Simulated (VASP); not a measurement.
**CuI: relaxation of cell and atoms with r2SCAN**

The system is CuI.

```
Cu I
1.0
     4.02290    0.00000    0.00000
     0.00000    4.02290    0.00000
     0.00000    0.00000    5.65060
Cu I
2 2
Direct
  0.00000 0.00000 0.00000
  0.50000 0.50000 0.00000
  0.00000 0.50000 0.29130
  0.50000 0.00000 0.70870
```

```yaml
Program: VASP 6.6.1
Task: relaxation of cell and atoms
Functional: r2SCAN
Potentials_or_basis: VASP PAW PBE potentials, release 64 (Cu, I)
Cutoff: 600 eV
k_mesh: 4 × 4 × 4
Occupations: gaussian, width 0.01 eV
Spin: no spin polarisation
Target_pressure: 10 GPa
Dipole_correction: no
Further_INCAR_settings: ALGO = Normal; EDIFF = 1e-07; IBRION = 2; EDIFFG = -0.01; NSW = 80; ISIF = 3
```

| Quantity | Value |
| --- | --- |
| Relaxed volume | 21.49 Å³/atom |
| Relaxed cell | a = 3.898 Å, b = 3.898 Å, c = 5.658 Å, α = 90.00°, β = 90.00°, γ = 90.00° |
| Space group after relaxing (to 0.1 Å) | P4/nmm (No. 129) |
| Energy change on relaxing (the run minimises the enthalpy) | +65.3 meV/atom |
| Ionic steps | 10 |
| Pressure after relaxing | 10.0 GPa |
| Largest force after relaxing | 0.006 eV/Å |
| Band gap on the k mesh | 2.15 eV |

Forces in eV/Å, atoms in the order of the input:
```
Cu   0.000  0.000  0.000
Cu   0.000  0.000  0.000
I    0.000  0.000 -0.006
I    0.000  0.000  0.006
```

Step by step:
```tsv
step	energy change (eV)	largest force (eV/Å)	pressure (GPa)	volume (Å³)
1	0.0000	0.0380	5.74	91.45
2	0.4705	0.8379	14.24	83.63
3	0.2101	0.4072	9.97	87.10
4	0.2326	0.2092	9.98	86.52
5	0.2696	0.0278	10.00	85.84
6	0.2680	0.0184	10.00	85.86
7	0.2686	0.0124	10.02	85.85
8	0.2706	0.0054	10.12	85.81
9	0.2717	0.0135	10.17	85.79
10	0.2613	0.0060	9.96	85.96
```

Final structure:
```xyz
4
Lattice="3.8978 0.0000 0.0000 0.0000 3.8978 0.0000 0.0000 0.0000 5.6578" Properties=species:S:1:pos:R:3 pbc="T T T"
Cu    0.0000    0.0000    0.0000
Cu    1.9489    1.9489    0.0000
I     0.0000    1.9489    1.6810
I     1.9489    0.0000    3.9769
```

Levels at points of the mesh, in eV from the valence-band top:
```tsv
k point	band 16	band 17	band 18	band 19	band 20	band 21
(0.00, 0.00, 0.00)	-1.57	0.00	0.00	2.15	3.01	3.57
(0.50, 0.00, 0.00)	-1.86	-1.00	-1.00	4.41	4.41	4.66
(0.50, 0.50, 0.00)	-2.37	-1.75	-1.75	2.20	2.20	2.24
(0.00, 0.00, 0.50)	-1.76	-1.10	-1.10	3.65	3.79	4.12
(0.50, 0.00, 0.50)	-1.02	-0.89	-0.89	2.35	2.35	5.55
(0.50, 0.50, 0.50)	-2.41	-1.47	-1.47	4.71	4.71	5.16
```

Wall time 9.9 min on 1 thread of Intel(R) Xeon(R) 6975P-C (Granite Rapids) (shared host), peak memory 0.27 GiB.

Caveat: the cell is relaxed towards a set pressure, so the run minimises the enthalpy, not the energy; the PAW data sets were made with another functional, which shifts forces and pressure a little; spin-orbit coupling is left out, which moves the levels of the heavy elements. r2SCAN opens gaps a little over a GGA but as a rule still falls short of measured ones.
